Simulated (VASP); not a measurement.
AlCo, 2 atoms in the cell. Symmetry: P4/mmm, No. 123, tetragonal system. Conventional cell: a = 2.861 Å, b = 2.861 Å, c = 2.747 Å, α = 90.00°, β = 90.00°, γ = 90.00°. Al (site symmetry 4/mmm) has 8 Co at 2.45 Å and 6 Al at 2.75 to 2.86 Å within 3.2 Å. Within 3.2 Å of Co (site symmetry 4/mmm) lie 8 Al at 2.45 Å and 6 Co at 2.75 to 2.86 Å.  This cell differs from its parent crystal: ratio of the length along z to the lengths across it x 0.96, volume and fractional coordinates fixed.

| Quantity | Value |
| --- | --- |
| Program | VASP 6.6.1 |
| Task | single point |
| Functional | PBEsol |
| Potentials or basis | VASP PAW PBE potentials, release 64 (Al, Co) |
| Cutoff | 520 eV |
| k mesh | 24 × 24 × 24 |
| Occupations | gaussian, width 0.15 eV |
| Spin | no spin polarisation |
| Dipole correction | no |
| Further INCAR settings | ALGO = Fast; EDIFF = 1e-06; NBANDS = 13 |

Potentials or basis: VASP PAW PBE potentials, release 64 (Al, Co).

Run with:

```sh
$ cat potpaw_PBE.64/Al/POTCAR potpaw_PBE.64/Co/POTCAR > POTCAR
$ mpirun -np 1 vasp_std > vasp.out
```

Hardware: 1 thread of Intel(R) Xeon(R) Platinum 8259CL CPU @ 2.50GHz (Skylake/Cascade Lake) (shared host).

Estimate the wall time of this run.

Run time: 3.9 min on 1 thread of Intel(R) Xeon(R) Platinum 8259CL CPU @ 2.50GHz (Skylake/Cascade Lake), with other jobs on the host, peak memory 0.46 GiB. Counts: scf iterations 16, k points 1183.
